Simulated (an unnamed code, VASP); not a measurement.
## CrSiS: VASP beside the unnamed code

The input INCAR:

```
ALGO = Normal ; EDIFF = 1E-6
EDIFFG = -0.08 ; ENCUT = 600
GGA = PE ; IBRION = 2
ISIF = 3 ; ISMEAR = 0
ISPIN = 2 ; LASPH = True
LCHARG = False ; LMAXMIX = 4
LORBIT = 11 ; LREAL = False
LWAVE = False ; MAGMOM = 3 0 0
NELM = 150 ; NSW = 36
PREC = Accurate ; SIGMA = 0.15
```

File KPOINTS:

```
k-points
0
Gamma
  4 4 4
```

The input POSCAR:

```
CrSiS
1.0
    2.1849693400      1.2614926400      3.7601619200
   -2.1849693400      1.2614926400      3.7601619200
    0.0000000000     -2.5229852800      3.7601619200
Cr Si S
1 1 1
Direct
    0.7402311800      0.7402311800      0.7402311800
    0.1003605500      0.1003605500      0.1003605500
    0.4933682600      0.4933682600      0.4933682600
```

Input for the unnamed code:

```yaml
crystal:
  lattice:
    - [2.18496934, 1.26149264, 3.76016192]
    - [-2.18496934, 1.26149264, 3.76016192]
    - [0.0, -2.52298528, 3.76016192]
  atoms:
    - { symbol: Cr, position: [0.74023118, 0.74023118, 0.74023118], spin: 3.0 }
    - { symbol: Si, position: [0.10036055, 0.10036055, 0.10036055] }
    - { symbol: S, position: [0.49336826, 0.49336826, 0.49336826] }
basis:
  ecutwfc: 420
kpoints:
  mp_grid: { grid: [4, 4, 4] }
hamiltonian:
  xc: pbe
scf:
  occupations: { method: gaussian, width: 0.15 }
  lower_state_search: "off"
output:
  forces: true
  stress: true
  eigenvalues: true
  populations: true
magnetization:
  spin_polarized: true
relax:
  adjacent_minimum: "off"
  f_tol: 0.08
  max_steps: 16
  cell: { stress_tol: 0.8 }
```

Alike in both runs: task relaxation of cell and atoms; functional PBE; k mesh 4 × 4 × 4; occupations gaussian, width 0.15 eV; collinear spin.

|  | VASP | unnamed code |
| --- | --- | --- |
| version | VASP 6.6.1 | unnamed code |
| potentials or method | VASP PAW PBE potentials, release 64 (Cr_pv, Si, S), cutoff 600 eV | scalar-relativistic, plane waves, PAW |
| valence electrons in the cell | 22 | 24 |

```tsv
	VASP	unnamed code	unnamed code less VASP
gap on the k mesh at the Fermi level, each at its own relaxed structure (eV)	none	none	-
net moment per atom (μB)	0.62	0.62	+0.002
size of the moment on the site where the two differ most (μB)	1.94	1.79	-0.144
relaxed volume (Å³/atom)	14.97	15.01	+0.037
relaxed length of the cell vector where the two differ most in proportion (Å)	3.747	3.755	+0.0078
```

Site moments also hang on the region over which each program counts them. A gap of «none» marks a metal or a gap that the smearing closes. VASP's potentials hold 22 valence electrons a cell and the unnamed code's 24, so a difference there can come from the potentials and not from the codes.

The k mesh is coarse, so the values compare programs but aren't converged. Noted on VASP's run: the volume moved by over 15 %.

Run times:

|  | VASP | unnamed code |
| --- | --- | --- |
| wall time | not given | 37 s |
| run on | 1 core | 1 thread |
| processor | virtual AMD Turin | Arm Neoverse V1 |
| launch command | `mpirun -np 1 vasp_std > vasp.out` | `dft run input.yaml --threads 1 --pin off --max-ram 2560MiB --backend cpu --events-out ev --progress --plain --runs-dir out` |

Each time is that of a single run on a host shared with other jobs, which can slow it. The unnamed code's time covers its whole relaxation, of 9 steps. The unnamed code was a development build. These times show the scale of the cost.
